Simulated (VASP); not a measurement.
# Mo17PS36 (a cell with a defect) in VASP: further runs, part 3 of 3

VASP 6.6.1.

### Step 4. Electric field gradients, PBE

INCAR reads:

```
SYSTEM = Mo17PS36
ALGO = Normal
EDIFF = 1E-8
ENCUT = 520
GGA = PE
ISIF = 2
ISMEAR = -1
LASPH = .True.
LCHARG = .False.
LEFG = .True.
LREAL = Auto
LUSENCCL = .False.
LWAVE = .False.
NBANDS = 262
NELM = 100
PREC = Accurate
SIGMA = 0.15
```

KPOINTS reads:

```
k-points
0
Gamma
  3 3 2
  0 0 0
```

POSCAR reads:

```
Mo17PS36
1.0
    9.5070000000      0.0000000000      0.0000000000
   -4.7535000000      8.2333035138      0.0000000000
    0.0000000000      0.0000000000     12.3240000000
P Mo S
1 17 36
Direct
    0.1111111111      0.2222222222      0.2500000000
    0.1111111111      0.5555555556      0.2500000000
    0.1111111111      0.8888888889      0.2500000000
    0.4444444444      0.2222222222      0.2500000000
    0.4444444444      0.5555555556      0.2500000000
    0.4444444444      0.8888888889      0.2500000000
    0.7777777778      0.2222222222      0.2500000000
    0.7777777778      0.5555555556      0.2500000000
    0.7777777778      0.8888888889      0.2500000000
    0.2222222222      0.1111111111      0.7500000000
    0.2222222222      0.4444444444      0.7500000000
    0.2222222222      0.7777777778      0.7500000000
    0.5555555556      0.1111111111      0.7500000000
    0.5555555556      0.4444444444      0.7500000000
    0.5555555556      0.7777777778      0.7500000000
    0.8888888889      0.1111111111      0.7500000000
    0.8888888889      0.4444444444      0.7500000000
    0.8888888889      0.7777777778      0.7500000000
    0.1111111111      0.2222222222      0.6230000000
    0.1111111111      0.5555555556      0.6230000000
    0.1111111111      0.8888888889      0.6230000000
    0.4444444444      0.2222222222      0.6230000000
    0.4444444444      0.5555555556      0.6230000000
    0.4444444444      0.8888888889      0.6230000000
    0.7777777778      0.2222222222      0.6230000000
    0.7777777778      0.5555555556      0.6230000000
    0.7777777778      0.8888888889      0.6230000000
    0.2222222222      0.1111111111      0.1230000000
    0.2222222222      0.4444444444      0.1230000000
    0.2222222222      0.7777777778      0.1230000000
    0.5555555556      0.1111111111      0.1230000000
    0.5555555556      0.4444444444      0.1230000000
    0.5555555556      0.7777777778      0.1230000000
    0.8888888889      0.1111111111      0.1230000000
    0.8888888889      0.4444444444      0.1230000000
    0.8888888889      0.7777777778      0.1230000000
    0.1111111111      0.2222222222      0.8770000000
    0.1111111111      0.5555555556      0.8770000000
    0.1111111111      0.8888888889      0.8770000000
    0.4444444444      0.2222222222      0.8770000000
    0.4444444444      0.5555555556      0.8770000000
    0.4444444444      0.8888888889      0.8770000000
    0.7777777778      0.2222222222      0.8770000000
    0.7777777778      0.5555555556      0.8770000000
    0.7777777778      0.8888888889      0.8770000000
    0.2222222222      0.1111111111      0.3770000000
    0.2222222222      0.4444444444      0.3770000000
    0.2222222222      0.7777777778      0.3770000000
    0.5555555556      0.1111111111      0.3770000000
    0.5555555556      0.4444444444      0.3770000000
    0.5555555556      0.7777777778      0.3770000000
    0.8888888889      0.1111111111      0.3770000000
    0.8888888889      0.4444444444      0.3770000000
    0.8888888889      0.7777777778      0.3770000000
```

Potentials or basis: VASP PAW PBE potentials, release 64 (P, Mo_sv, S).

Launch:

```console
> cat potpaw_PBE.64/P/POTCAR potpaw_PBE.64/Mo_sv/POTCAR potpaw_PBE.64/S/POTCAR > POTCAR
> mpirun -np 1 vasp_std > vasp.out
```

OUTCAR:

```text
SYSTEM = Mo17PS36
   EDIFF = 1E-8
   ENCUT = 520
   GGA = PE
   ISIF = 2
   ISMEAR = -1
   LASPH = .True.
   LREAL = Auto
   NELM = 100
   PREC = Accurate

 ion  position               nearest neighbor table
   1  0.111  0.222  0.250-  28 2.41  34 2.41  46 2.41  52 2.41  47 2.41  29 2.41   4 3.17   7 3.17
                             3 3.17   9 3.17   5 3.17   2 3.17
   2  0.111  0.556  0.250-  35 2.41  53 2.41  48 2.41  30 2.41  29 2.41  47 2.41   5 3.17   8 3.17
                             6 3.17   3 3.17   7 3.17   1 3.17
   3  0.111  0.889  0.250-  30 2.41  36 2.41  48 2.41  54 2.41  28 2.41  46 2.41   6 3.17   9 3.17
                             2 3.17   4 3.17   8 3.17   1 3.17
   4  0.444  0.222  0.250-  28 2.41  46 2.41  32 2.41  50 2.41  49 2.41  31 2.41   1 3.17   3 3.17
                             6 3.17   7 3.17   5 3.17   8 3.17
   5  0.444  0.556  0.250-  29 2.41  47 2.41  33 2.41  51 2.41  50 2.41  32 2.41   2 3.17   6 3.17
                             1 3.17   9 3.17   8 3.17   4 3.17
[... 1953 lines left out ...]
 ion       V_xx      V_yy      V_zz     asymmetry (V_yy - V_xx)/ V_zz
----------------------------------------------------------------------
   1       5.709     5.707   -11.416       0.000
   2      49.006    33.501   -82.507       0.188
   3      49.006    33.500   -82.507       0.188
   4      49.006    33.500   -82.507       0.188
   5      49.008    33.499   -82.507       0.188
   6      38.805    38.803   -77.608       0.000
[... 46 lines left out ...]
  53      26.671    25.348   -52.019       0.025
  54      26.672    25.347   -52.019       0.025
----------------------------------------------------------------------

           NMR quadrupolar parameters

 Cq : quadrupolar parameter    Cq=e*Q*V_zz/h
 eta: asymmetry parameters     (V_yy - V_xx)/ V_zz
 Q  : nuclear electric quadrupole moment in mb (millibarn)
----------------------------------------------------------------------
 ion       Cq(MHz)       eta       Q (mb)
----------------------------------------------------------------------
   1      -0.028       0.000       1.000
   2      -0.200       0.188       1.000
   3      -0.200       0.188       1.000
   4      -0.200       0.188       1.000
   5      -0.200       0.188       1.000
   6      -0.188       0.000       1.000
[... 46 lines left out ...]
  53      -0.126       0.025       1.000
  54      -0.126       0.025       1.000
----------------------------------------------------------------------
```

OSZICAR:

```text
N       E                     dE             d eps       ncg     rms          rms(c)
DAV:   1     0.440967783693E+04    0.44097E+04   -0.25408E+05  3472   0.166E+03
DAV:   2    -0.505834883226E+02   -0.44603E+04   -0.43545E+04  3764   0.420E+02
DAV:   3    -0.394401774790E+03   -0.34382E+03   -0.33832E+03  3936   0.990E+01
[... 15 lines left out ...]
DAV:  19    -0.381646811256E+03    0.25530E-06   -0.27019E-06  4232   0.287E-03    0.451E-03
DAV:  20    -0.381646811447E+03   -0.19131E-06   -0.43580E-07  4024   0.139E-03    0.272E-03
DAV:  21    -0.381646811509E+03   -0.61857E-07   -0.21625E-07  3512   0.868E-04    0.170E-03
DAV:  22    -0.381646811459E+03    0.50059E-07   -0.12340E-07  2832   0.364E-04    0.107E-03
DAV:  23    -0.381646811457E+03    0.26121E-08   -0.80753E-08  2152   0.144E-04
   1 F= -.38164681E+03 E0= -.38140392E+03  d E =-.485787E+00
```

stdout:

```text
Offloading initialized ...    1 GPUs detected
 POSCAR found type information on POSCAR P MoS
 POSCAR found :  3 types and      54 ions
 scaLAPACK will be used selectively (only on CPU)
 LDA part: xc-table for (Slater+PW92), standard interpolation
 POSCAR, INCAR and KPOINTS ok, starting setup
 FFT: planning ... GRIDC
 FFT: planning ... GRID_SOFT
 FFT: planning ... GRID
 WAVECAR not read
 entering main loop
ion   1

ion   2

ion   3

ion   4

ion   5

ion   6

ion   7

ion   8

ion   9

ion  10
[... 132 lines left out ...]
     0.0000369    -2.0996329    -0.6528232    39.5520222     1.1307230     1.2122236
     0.0000508    -2.0996293    -0.6528221    39.5519546     1.1307211     1.2122215
     0.0000700    -2.0996233    -0.6528202    39.5518424     1.1307178     1.2122181
     0.0000964    -2.0996134    -0.6528171    39.5516573     1.1307124     1.2122124

ion  34
     0.0000369    -0.5405363    -1.0694972     1.7786218    -1.8524235    -0.3120788
     0.0000508    -0.5405363    -1.0694972     1.7786218    -1.8524235    -0.3120788
     0.0000700    -0.5405363    -1.0694972     1.7786218    -1.8524235    -0.3120788
     0.0000964    -0.5405363    -1.0694972     1.7786217    -1.8524234    -0.3120788

     0.0000369    -6.1252612   -14.0153478    22.0930194   -24.2752944    -3.5364212
     0.0000508    -6.1252511   -14.0153240    22.
```

It took 2.6 min on 1 × NVIDIA H100 80GB with 1 thread of Intel Xeon 8481C, shared host; peak memory 2.2 GiB.

Results:

- Free energy: -381.6468 eV
- Pressure: 2.1 GPa
- Largest force: 0.897 eV/Å
- Band gap on the k mesh: zero (an odd number of electrons rules out a gap without spin polarisation)
- Largest electric field gradient by atom: P -11.4; Mo -82.5, -77.6, -80.9, -78.8, -77.8, -77.1 (each value once); S -52.7, -50.3, -50.0, -50.4, -42.1, -49.2, -52.0 (each value once) V/Å²

Forces in eV/Å, atoms in the order of the input:
```
P    0.000  0.000  0.000
Mo  -0.226  0.868  0.000
Mo   0.639 -0.629  0.000
Mo   0.864 -0.239  0.000
Mo   0.226  0.868  0.000
Mo   0.000  0.000  0.000
Mo  -0.864 -0.239  0.000
Mo   0.000  0.000  0.000
Mo  -0.639 -0.629  0.000
Mo  -0.005  0.003  0.000
Mo   0.000 -0.006  0.000
Mo   0.008  0.005  0.000
Mo   0.000 -0.009  0.000
Mo  -0.008 -0.005  0.000
Mo  -0.008  0.005  0.000
Mo   0.005  0.003  0.000
Mo   0.008 -0.005  0.000
Mo   0.000  0.010  0.000
S    0.000  0.000  0.108
S    0.011 -0.004  0.063
S    0.002  0.012  0.063
S   -0.009 -0.008  0.063
S   -0.011 -0.004  0.063
S    0.000  0.000  0.067
S    0.009 -0.008  0.063
S    0.000  0.000  0.083
S   -0.002  0.012  0.063
S   -0.118  0.068  0.804
S    0.000 -0.137  0.804
S    0.023  0.014  0.093
S    0.000 -0.027  0.093
S   -0.099 -0.057  0.171
S   -0.023  0.014  0.093
S    0.118  0.068  0.804
S    0.099 -0.057  0.171
S    0.000  0.114  0.171
S    0.000  0.000 -0.108
S    0.011 -0.004 -0.063
S    0.002  0.012 -0.063
S   -0.009 -0.008 -0.063
S   -0.011 -0.004 -0.063
S    0.000  0.000 -0.067
S    0.009 -0.008 -0.063
S    0.000  0.000 -0.083
S   -0.002  0.012 -0.063
S   -0.118  0.068 -0.804
S    0.000 -0.137 -0.804
S    0.023  0.014 -0.093
S    0.000 -0.027 -0.093
S   -0.099 -0.057 -0.171
S   -0.023  0.014 -0.093
S    0.118  0.068 -0.804
S    0.099 -0.057 -0.171
S    0.000  0.114 -0.171
```

Electric field gradients, principal values (V/Å²):
| atom | least | middle | greatest (by size) |
| --- | --- | --- | --- |
| 1 P | 5.707 | 5.709 | -11.416 |
| 2 Mo | 33.501 | 49.006 | -82.507 |
| 3 Mo | 33.500 | 49.006 | -82.507 |
| 4 Mo | 33.500 | 49.006 | -82.507 |
| 5 Mo | 33.499 | 49.008 | -82.507 |
| 6 Mo | 38.803 | 38.805 | -77.608 |
| 7 Mo | 33.501 | 49.006 | -82.507 |
| 8 Mo | 40.451 | 40.453 | -80.905 |
| 9 Mo | 33.499 | 49.008 | -82.507 |
| 10 Mo | 39.171 | 39.611 | -78.782 |
| 11 Mo | 39.173 | 39.609 | -78.782 |
| 12 Mo | 38.628 | 39.158 | -77.786 |
| 13 Mo | 38.628 | 39.158 | -77.786 |
| 14 Mo | 38.317 | 38.797 | -77.114 |
| 15 Mo | 38.627 | 39.159 | -77.786 |
| 16 Mo | 39.173 | 39.609 | -78.782 |
| 17 Mo | 38.315 | 38.798 | -77.114 |
| 18 Mo | 38.317 | 38.797 | -77.114 |
| 19 S | 26.333 | 26.334 | -52.668 |
| 20 S | 24.976 | 25.295 | -50.270 |
| 21 S | 24.976 | 25.294 | -50.270 |
| 22 S | 24.976 | 25.294 | -50.270 |
| 23 S | 24.977 | 25.294 | -50.270 |
| 24 S | 25.021 | 25.022 | -50.044 |
| 25 S | 24.976 | 25.295 | -50.270 |
| 26 S | 25.207 | 25.208 | -50.416 |
| 27 S | 24.977 | 25.294 | -50.270 |
| 28 S | 5.813 | 36.316 | -42.129 |
| 29 S | 5.812 | 36.317 | -42.129 |
| 30 S | 21.917 | 27.237 | -49.155 |
| 31 S | 21.917 | 27.237 | -49.155 |
| 32 S | 25.347 | 26.672 | -52.019 |
| 33 S | 21.916 | 27.238 | -49.155 |
| 34 S | 5.812 | 36.317 | -42.129 |
| 35 S | 25.348 | 26.671 | -52.019 |
| 36 S | 25.347 | 26.672 | -52.019 |
| 37 S | 26.333 | 26.334 | -52.668 |
| 38 S | 24.976 | 25.295 | -50.270 |
| 39 S | 24.976 | 25.294 | -50.270 |
| 40 S | 24.976 | 25.294 | -50.270 |
| 41 S | 24.977 | 25.294 | -50.270 |
| 42 S | 25.021 | 25.022 | -50.044 |
| 43 S | 24.976 | 25.295 | -50.270 |
| 44 S | 25.207 | 25.208 | -50.416 |
| 45 S | 24.977 | 25.294 | -50.270 |
| 46 S | 5.813 | 36.316 | -42.129 |
| 47 S | 5.812 | 36.317 | -42.129 |
| 48 S | 21.917 | 27.237 | -49.155 |
| 49 S | 21.917 | 27.237 | -49.155 |
| 50 S | 25.347 | 26.672 | -52.019 |
| 51 S | 21.916 | 27.238 | -49.155 |
| 52 S | 5.812 | 36.317 | -42.129 |
| 53 S | 25.348 | 26.671 | -52.019 |
| 54 S | 25.347 | 26.672 | -52.019 |

Caveat: without QUAD_EFG the Cq values of the log hold for a quadrupole moment of 1 mb, not for the nuclei; an odd number of electrons without spin polarisation forces a metal; a magnetic or distorted state may lie lower.
